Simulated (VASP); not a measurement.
Wanted: the native input for a VASP 6.6.1 run.

```yaml
Task: electric field gradients
Functional: r2SCAN
Potentials_or_basis: VASP PAW PBE potentials, release 64 (Mg, Si, O)
Cutoff: 520 eV
k_mesh: 7 × 7 × 5
Occupations: fermi-dirac, width 0.05 eV
Spin: no spin polarisation
Dipole_correction: no
Further_INCAR_settings: ALGO = Normal; EDIFF = 1e-08; NBANDS = 47
```

The system is Mg3Si2O9.

```
Mg Si O
1.0
     5.33300    0.00000    0.00000
    -2.66650    4.61851    0.00000
     0.00000    0.00000    7.32400
Mg Si O
3 2 9
Direct
  0.36713 0.00000 0.46011
  0.00000 0.36713 0.46011
  0.63287 0.63287 0.46011
  0.33333 0.66667 0.06395
  0.66667 0.33333 0.06395
  0.33333 0.66667 0.28828
  0.66667 0.33333 0.28828
  0.50009 0.00000 0.98862
  0.00000 0.50009 0.98862
  0.49991 0.49991 0.98862
  0.69918 0.00000 0.57888
  0.00000 0.69918 0.57888
  0.30082 0.30082 0.57888
  0.00000 0.00000 0.37630
```

These files were run (other wordings do the same):

POSCAR

```
Mg3Si2O9
1.0
    5.3329984938      0.0000000000      0.0000000000
   -2.6664992469      4.6185121740      0.0000000000
    0.0000000000      0.0000000000      7.3240000000
Mg Si O
3 2 9
Direct
    0.3671327228      0.0000000000      0.4601058201
    0.0000000000      0.3671327228      0.4601058201
    0.6328672772      0.6328672772      0.4601058201
    0.3333333333      0.6666666667      0.0639524390
    0.6666666667      0.3333333333      0.0639524390
    0.3333333333      0.6666666667      0.2882769461
    0.6666666667      0.3333333333      0.2882769461
    0.5000868883      0.0000000000      0.9886248850
    0.0000000000      0.5000868883      0.9886248850
    0.4999131117      0.4999131117      0.9886248850
    0.6991823601      0.0000000000      0.5788817778
    0.0000000000      0.6991823601      0.5788817778
    0.3008176399      0.3008176399      0.5788817778
    0.0000000000      0.0000000000      0.3763037811
```

INCAR.step1

```
SYSTEM = Mg3Si2O9
ALGO     = Normal         ! electronic algorithm
EDIFF    = 1E-4           ! SCF threshold, eV
ENCUT    = 520            ! plane-wave cutoff, eV
GGA      = PE             ! functional
ISMEAR   = -1             ! smearing method
LASPH    = .True.         ! aspherical terms in the spheres
LCHARG   = .False.        ! write CHGCAR
LREAL    = .False.        ! projectors in reciprocal space
LWAVE    = .True.         ! write WAVECAR
NBANDS   = 47             ! bands
NELM     = 100            ! most SCF steps
PREC     = Accurate       ! precision mode
SIGMA    = 0.05           ! smearing width, eV
```

INCAR.step2

```
SYSTEM = Mg3Si2O9
ALGO     = Normal         ! electronic algorithm
EDIFF    = 1E-8           ! SCF threshold, eV
ENCUT    = 520            ! plane-wave cutoff, eV
ISIF     = 2              ! what is computed and relaxed
ISMEAR   = -1             ! smearing method
ISTART   = 1            
LASPH    = .True.         ! aspherical terms in the spheres
LCHARG   = .False.        ! write CHGCAR
LEFG     = .True.       
LMIXTAU  = .True.       
LREAL    = .False.        ! projectors in reciprocal space
LWAVE    = .False.        ! write WAVECAR
METAGGA  = R2SCAN         ! meta-GGA
NBANDS   = 47             ! bands
NELM     = 100            ! most SCF steps
PREC     = Accurate       ! precision mode
SIGMA    = 0.05           ! smearing width, eV
```

KPOINTS

```
k-points
0
Gamma
  7 7 5
  0 0 0
```

Potentials or basis: VASP PAW PBE potentials, release 64 (Mg, Si, O).

Launch:

```console
$ cat potpaw_PBE.64/Mg/POTCAR potpaw_PBE.64/Si/POTCAR potpaw_PBE.64/O/POTCAR > POTCAR
$ cp INCAR.step1 INCAR
$ mpirun -np 1 vasp_std > vasp.out
$ cp INCAR.step2 INCAR
$ mpirun -np 1 vasp_std > vasp.out
```

Results of the run:

```
Pressure               : -1.4 GPa
Largest force          : 0.343 eV/Å
Band gap on the k mesh : zero (band 34 reaches 0.13 eV, above the bottom of band 35 at 0.08 eV)
```

Caveat: without QUAD_EFG the Cq values of the log hold for a quadrupole moment of 1 mb, not for the nuclei; the PAW data sets were made with another functional, which shifts forces and pressure a little.

Run time: 22 min on 1 thread of Intel(R) Xeon(R) Platinum 8488C (Sapphire Rapids), with other jobs on the host, peak memory 0.45 GiB.
